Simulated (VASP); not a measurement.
Input of a VASP 6.6.1 run:

Contents of INCAR:

```
SYSTEM = TaN
PREC     = Accurate       ! precision mode
ENCUT    = 700            ! plane-wave cutoff, eV
EDIFF    = 1E-6           ! SCF threshold, eV
ISMEAR   = 0              ! smearing method
SIGMA    = 0.1            ! smearing width, eV
LREAL    = .FALSE.        ! projectors in reciprocal space
LASPH    = .TRUE.         ! aspherical terms in the spheres
NELM     = 120            ! most SCF steps
ALGO     = Normal         ! electronic algorithm
ISIF     = 2              ! what is computed and relaxed
LWAVE    = .FALSE.        ! write WAVECAR
LCHARG   = .FALSE.        ! write CHGCAR
GGA      = PS             ! functional
NBANDS   = 36             ! bands
GGA_COMPAT= .FALSE.
```

The input KPOINTS:

```
Automatic mesh
0
G
  12 12 12
  0 0 0
```

Contents of POSCAR:

```
TaN
1.0
    5.2047899064      0.0000000000      0.0000000000
   -2.6023949532      4.5074802803      0.0000000000
    0.0000000000      0.0000000000      2.9035793999
Ta N
3 3
Direct
    0.0000000000      0.0000000000      0.0000000000
    0.3333333333      0.6666666667      0.5000000000
    0.6666666667      0.3333333333      0.5000000000
    0.5000000000      0.0000000000      0.0000000000
    0.5000000000      0.5000000000      0.0000000000
    0.0000000000      0.5000000000      0.0000000000
```

Potentials or basis: VASP PAW PBE potentials, release 64 (Ta_sv_GW, N).

Command:

```bash
$ cat potpaw_PBE.64/Ta_sv_GW/POTCAR potpaw_PBE.64/N/POTCAR > POTCAR
$ mpirun -np 1 vasp_std > vasp.out
```

Task: Predict the pressure.

Result: 0.1 GPa.

Task: What does it give for the band gap on the k mesh?

Result: Zero (bands 27 and 28 overlap by 2.19 eV).

Stress tensor (GPa, compression positive):
```
0.05 0.00 0.00
0.00 0.05 0.00
0.00 0.00 0.23
```

Caveat: the PAW data sets were made with another functional, which shifts forces and pressure a little; spin-orbit coupling is left out, which moves the levels of the heavy elements.

The PBEsol single point behind this (6 atoms in its input) took 11 min of wall time on one MPI rank of Intel Xeon Platinum 8488C (Sapphire Rapids). The host was shared, so the time is rough.
